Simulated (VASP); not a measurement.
# BH3W8C8 in VASP: notebook, part 3 of 3

VASP 6.6.1. The steps go on from the part before.

## (4) Single point, PBEsol

INCAR reads:

```
  PREC = Accurate
  ENCUT = 520
  EDIFF = 1E-6
  ISMEAR = -1
  SIGMA = 0.15
  LREAL = Auto
  LASPH = T
  NELM = 60
  ALGO = Normal
  ISIF = 2
  LWAVE = F
  LCHARG = F
  GGA = PS
  NBANDS = 91
```

KPOINTS reads:

```
Automatic mesh
0
Gamma
  3 3 1
```

POSCAR reads:

```
BH3W8C8
1.0
    5.7257000000      0.0000000000      0.0000000000
   -2.8628500000      4.9586020000      0.0000000000
    0.0000000000      0.0000000000     17.2151200000
W C B H
8 8 1 3
Direct
    0.0000000000      0.0000000000      0.0580884711
    0.0050716307     -0.0035493875      0.2232107589
    0.0000042654      0.4999997983      0.0580884711
    0.0081477400      0.5018954939      0.2193594933
    0.4999912674      0.0000000000      0.0580884711
    0.4832554871     -0.0022788681      0.2171579402
    0.4999955329      0.4999997983      0.0580884711
    0.4981480446      0.5012299838      0.2253193704
    0.3303230344      0.1742426595      0.1408064539
    0.3019268606      0.1109183597      0.2959433335
    0.3189690013      0.6526436282      0.1397550525
    0.3149438432      0.6632111228      0.2973606922
    0.8412009356      0.1646835136      0.1352067253
    0.8783086085      0.2419028589      0.3140959807
    0.8482295506      0.6629086182      0.1393890952
    0.8002563860      0.5234741566      0.3126263424
    0.0982088285      0.7657803550      0.3400382919
   -0.2042927837      0.0908118861      0.3960007249
    0.3692787916      0.5169602239      0.3429543332
    0.4481495102      1.1369333534      0.3405029997
```

Potentials or basis: VASP PAW PBE potentials, release 64 (W_sv, C, B, H).

The run is started by

```bash
$ cat potpaw_PBE.64/W_sv/POTCAR potpaw_PBE.64/C/POTCAR potpaw_PBE.64/B/POTCAR potpaw_PBE.64/H/POTCAR > POTCAR
$ mpirun -np 1 vasp_std > vasp.out
```

OUTCAR:

```text
PREC = Accurate
   ENCUT = 520
   EDIFF = 1E-6
   ISMEAR = -1
   LREAL = Auto
   LASPH = T
   NELM = 60
   ISIF = 2
   GGA = PS

 ion  position               nearest neighbor table
   1  0.000  0.000  0.058-  13 2.08   9 2.17  15 2.18   2 2.84   5 2.86   7 2.86   3 2.86   3 2.86
                             7 2.86   5 2.86
   2  0.005  0.996  0.223-  10 1.94   9 2.15  15 2.20  13 2.24  14 2.44  17 2.60   6 2.74   4 2.84
                             1 2.84   8 2.86   8 2.87   4 2.89   6 2.99
   3  0.000  0.500  0.058-  15 2.10  11 2.12  13 2.13   4 2.78   7 2.86   5 2.86   1 2.86   1 2.86
                             5 2.86   7 2.86
   4  0.008  0.502  0.219-  12 2.03  16 2.04  11 2.06  14 2.08  15 2.10  13 2.21  17 2.47   3 2.78
                             6 2.78   8 2.81   2 2.84   2 2.89   8 2.92   6 2.95
   5  0.500  0.000  0.058-  13 2.15   9 2.22  11 2.22   6 2.74   1 2.86   3 2.86   7 2.86   7 2.86
                             3 2.86   1 2.86
   6  0.483  0.998  0.217-  10 2.00   9 2.10  12 2.16  11 2.17  13 2.27  14 2.59   2 2.74   5 2.74
                             4 2.78   8 2.84   8 2.89   4 2.95   2 2.99
   7  0.500  0.500  0.058-   9 2.15  11 2.17  15 2.22   3 2.86   5 2.86   1 2.86   1 2.86   5 2.86
                             3 2.86   8 2.88
   8  0.498  0.501  0.225-  12 2.11  19 2.17   9 2.18  11 2.21  16 2.25  15 2.28  10 2.29   4 2.81
                             6 2.84   2 2.86   2 2.87   7 2.88   6 2.89   4 2.92
   9  0.330  0.174  0.141-   6 2.10   2 2.15   7 2.15   1 2.17   8 2.18   5 2.22
  10  0.302  0.111  0.296-  20 1.09  17 1.88   2 1.94   6 2.00   8 2.29
  11  0.319  0.653  0.140-   4 2.06   3 2.12   6 2.17   7 2.17   8 2.21   5 2.22
  12  0.315  0.663  0.297-  19 1.29  17 1.78   4 2.03   8 2.11   6 2.16
  13  0.841  0.165  0.135-   1 2.08   3 2.13   5 2.15   4 2.21   2 2.24   6 2.27
  14  0.878  0.242  0.314-  16 1.88   4 2.08   2 2.44   6 2.59
  15  0.848  0.663  0.139-   3 2.10   4 2.10   1 2.18   2 2.20   7 2.22   8 2.28
  16  0.800  0.523  0.313-  17 1.64  14 1.88   4 2.04   8 2.25
  17  0.098  0.766  0.340-  16 1.64  12 1.78  10 1.88   4 2.47   2 2.60
  18  0.796  0.091  0.396-
  19  0.369  0.517  0.343-  12 1.29   8 2.17
  20  0.448  0.137  0.341-  10 1.09

  LATTYP: Found a hexagonal cell.
 ALAT       =     5.7257000000
 C/A-ratio  =     3.0066402361

  Lattice vectors:

 A1 = (   5.7257000000,   0.0000000000,   0.0000000000)
 A2 = (  -2.8628500000,   4.9586020000,   0.0000000000)
 A3 = (   0.0000000000,   0.0000000000,  17.2151200000)

Analysis of symmetry for initial positions (statically):
=====================================================================
 Subroutine PRICEL returns:
 Original cell was already a primitive cell.

 Routine SETGRP: Setting up the symmetry group for a
 hexagonal supercell.

 Subroutine GETGRP returns: Found  1 space group operations
 (whereof  1 operations were pure point group operations)
 out of a pool of 24 trial point group operations.

The static configuration has the point symmetry C_1 .

Analysis of symmetry for dynamics (positions and initial velocities):
=====================================================================
 Subroutine PRICEL returns:
 Original cell was already a primitive cell.

 Routine SETGRP: Setting up the symmetry group for a
 hexagonal supercell.

 Subroutine GETGRP returns: Found  1 space group operations
 (whereof  1 operations were pure point group operations)
 out of a pool of 24 trial point group operations.

The dynamic configuration has the point symmetry C_1 .

[... 97 lines left out ...]
   number of dos      NEDOS =    301   number of ions     NIONS =     20
   total plane-waves  NPLWV = 294912
   dimension x,y,z NGX =    48 NGY =   48 NGZ =  128
   dimension x,y,z NGXF=    96 NGYF=   96 NGZF=  256
   ions per type =               8   8   1   3
   NGX,Y,Z   is equivalent  to a cutoff of  13.94, 13.94, 12.36 a.u.
   NGXF,Y,Z  is equivalent  to a cutoff of  27.87, 27.87, 24.72 a.u.
 SYSTEM =  unknown system
   PREC   = accura    normal or accurate (medium, high low for compatibility)
   ISTART =      0    job   : 0-new  1-cont  2-samecut
   ICHARG =      2    charge: 1-file 2-atom 10-const
   ISPIN  =      1    spin polarized calculation?
   LNONCOLLINEAR =      F non collinear calculations
   LSORBIT =      F    spin-orbit coupling
   LASPH  =      T    aspherical Exc in radial PAW
   ENCUT  =  520.0 eV  38.22 Ry    6.18 a.u.  10.65 10.65 32.01*2*pi/ulx,y,z
   NELM   =     60;   NELMIN=  2; NELMDL= -5     # of ELM steps
   EDIFF  = 0.1E-05   stopping-criterion for ELM
   LREAL  =      T    real-space projection
   EDIFFG = 0.1E-04   stopping-criterion for IOM
   NSW    =      0    number of steps for IOM
   IBRION =     -1    ionic relax: 0-MD 1-quasi-New 2-CG
   NFREE  =      0    steps in history (QN), initial steepest desc. (CG)
   ISIF   =      2    stress and relaxation
   ISYM   =      2    0-nonsym 1-usesym 2-fastsym
   POTIM  = 0.5000    time-step for ionic-motion
   TEBEG  =    0.0;   TEEND  =   0.0 temperature during run
   PSTRESS=    0.0 pullay stress
   NELECT =     150.0000    total number of electrons
   NUPDOWN=      -1.0000    fix difference up-down
   EMIN   =  10.00;   EMAX   =-10.00  energy-range for DOS
   EFERMI =   0.00;   METHOD = LEGACY
   ISMEAR =    -1;   SIGMA  =   0.15  broadening in eV -4-tet -1-fermi 0-gaus
   EFERMI_NEDOS =   21; number of points for ismear=-14 and -15
   IALGO  =     38    algorithm
   IMIX   =      4    mixing-type and parameters
     AMIX     =   0.40;   BMIX     =  1.00
     AMIX_MAG =   1.60;   BMIX_MAG =  1.00
  volume/ion in A,a.u.               =      24.44       164.92
  Fermi-wavevector in a.u.,A,eV,Ry     =   1.104263  2.086755 16.590908  1.219397
  Thomas-Fermi vector in A             =   2.240733
   LORBIT       =      0    0 simple, 1 ext, 2 COOP (PROOUT), +10 PAW based schemes
   GGA     = PS    functional components
   LHFCALC =     F    Hartree Fock is set to
   AEXX    =    0.0000 exact exchange contribution
   IVDW    =     0    specifies the selected vdW correction
   LEPSILON=     F    determine dielectric tensor
   LRPA    =     F    only Hartree local field effects (RPA)
 non-spin polarized calculation
  energy-cutoff  :      520.00
  volume of cell :      488.76
 maximum number of plane-waves:     13217
 NGX is ok and might be reduce to    42

 number of electron     149.9999993 magnetization

 Free energy of the ion-electron system (eV)
  ---------------------------------------------------
  ext. energy  EPLUGINS =         0.00000000
  ---------------------------------------------------
  free energy    TOTEN  =      -188.69409429 eV

  energy without entropy =     -188.32778451  energy(sigma->0) =     -188.51093940

 E-fermi :   1.1814     XC(G=0):  -6.2721

 val. band max:        1.0961138189   @ k =   0.0000   0.0000   0.0000
 cond. band min:       1.2610795244   @ k =   0.3333  -0.0000   0.0000
 fundamental gap:      0.1649657055
 Fermi energy:         1.1813599600

 k-point     1 :       0.0000    0.0000    0.0000
  band No.  band energies     occupation
      1     -73.3079      2.00000
      2     -73.1635      2.00000
      3     -72.9273      2.00000
      4     -72.8665      2.00000
      5     -72.8604      2.00000
      6     -72.8239      2.00000
[... 439 lines left out ...]
     86       3.4268      0.00000
     87       3.6360      0.00000
 [bands above 87 left out]

------------------------ aborting loop because EDIFF is reached ----------------------------------------

  FORCE on cell =-STRESS in cart. coord.  units (eV):
  Direction    XX          YY          ZZ          XY          YZ          ZX
  --------------------------------------------------------------------------------------
  -------------------------------------------------------------------------------------
  Total        3.3971418     -5.7407754     -8.2820544      4.3158392      7.9929685     -2.6842467
  in kB       11.1359265    -18.8184239    -27.1488079     14.1474426     26.2011764     -8.7990364
  external PRESSURE =     -11.6104351 kB  Pullay stress =       0.0000000 kB

 VOLUME and BASIS-vectors are now :
 -----------------------------------------------------------------------------
  energy-cutoff  :      520.00
  volume of cell :      488.76
      direct lattice vectors                 reciprocal lattice vectors
     5.725700000  0.000000000  0.000000000     0.174651134  0.100834872  0.000000000
    -2.862850000  4.958602000  0.000000000     0.000000000  0.201669745  0.000000000
     0.000000000  0.000000000 17.215120000     0.000000000  0.000000000  0.058088471

 POSITION                                       TOTAL-FORCE (eV/Angst)
 -----------------------------------------------------------------------------------
      0.00000      0.00000      1.00000         0.126766     -0.296494      0.734747
     -2.82365      4.94100      3.84260        -3.227183      0.246840     -1.066793
     -1.43140      2.47930      1.00000         0.031913     -0.074590     -0.179621
     -1.39020      2.48870      3.77630         0.324688     -3.295332     -0.442066
      2.86280      0.00000      1.00000         0.017403     -0.059715      0.296089
     -0.08935      4.94730      3.73840         5.067094     -0.754257      0.293742
[... 12 lines left out ...]
      0.63440      2.56340      5.90400        -1.177484      1.614296     -1.702929
      2.17395      0.67900      5.86180         0.107960      0.616409      0.789459
 -----------------------------------------------------------------------------------
    total drift:                                0.009548      0.001048     -0.001584

  FREE ENERGIE OF THE ION-ELECTRON SYSTEM (eV)
  ---------------------------------------------------
  free  energy   TOTEN  =      -188.6940942886 eV

  energy  without entropy=     -188.3277845131  energy(sigma->0) =     -188.51093940
```

It took 33 min on 1 thread of Intel Xeon 8259CL, shared host; peak memory 0.71 GiB.

Results:

```yaml
Free_energy: -188.6941 eV
Largest_force: 5.131 eV/Å
Band_gap_on_the_k_mesh: zero (bands 75 and 76 overlap by 0.30 eV)
```

Forces on the atoms (eV/Å):
```
W    0.127 -0.296  0.735
W   -3.227  0.247 -1.067
W    0.032 -0.075 -0.180
W    0.325 -3.295 -0.442
W    0.017 -0.060  0.296
W    5.067 -0.754  0.294
W    0.154  0.147  1.447
W    1.256 -1.028  0.613
C    0.010 -0.188 -1.245
C   -0.469  0.580  3.138
C    1.333  1.362 -1.821
C    0.151  0.654  3.806
C   -0.751 -0.216  0.462
C   -2.676 -3.394  1.740
C   -2.007  0.582 -0.972
C    0.559  2.214  1.488
B    0.900 -1.103 -3.511
H    0.269  2.392 -3.866
H   -1.177  1.614 -1.703
H    0.108  0.616  0.789
```

Caveat: the k points lie up to 0.42 Å⁻¹ apart; there is no dipole correction, which matters where the two faces differ; the PAW data sets were made with another functional, which shifts forces and pressure a little; spin-orbit coupling is left out, which moves the levels of the heavy elements.

## (5) Summary

| cell | gap on the mesh (eV) | largest force (eV/Å) |
| --- | --- | --- |
| as given, atomic positions A | none | 6.25 |
| as given, atomic positions B | none | 11.24 |
| as given, atomic positions C | none | 5.13 |

Alike in all rows: task single point; level PBEsol; potentials or basis VASP PAW PBE potentials, release 64 (W_sv, C, B, H); no spin polarisation; k mesh 3 × 3 × 1; cutoff (eV) 520; smearing fermi-dirac 0.15 eV.

Caveats: all runs use coarse meshes; there is no dipole correction, which matters where the two faces differ; the PAW data sets were made with another functional, which shifts forces and pressure a little; spin-orbit coupling is left out, which moves the levels of the heavy elements.

Absolute energies hang on the potentials; compare differences alone.

The gap in the log of VASP goes by the Fermi energy; the results here count the filled bands.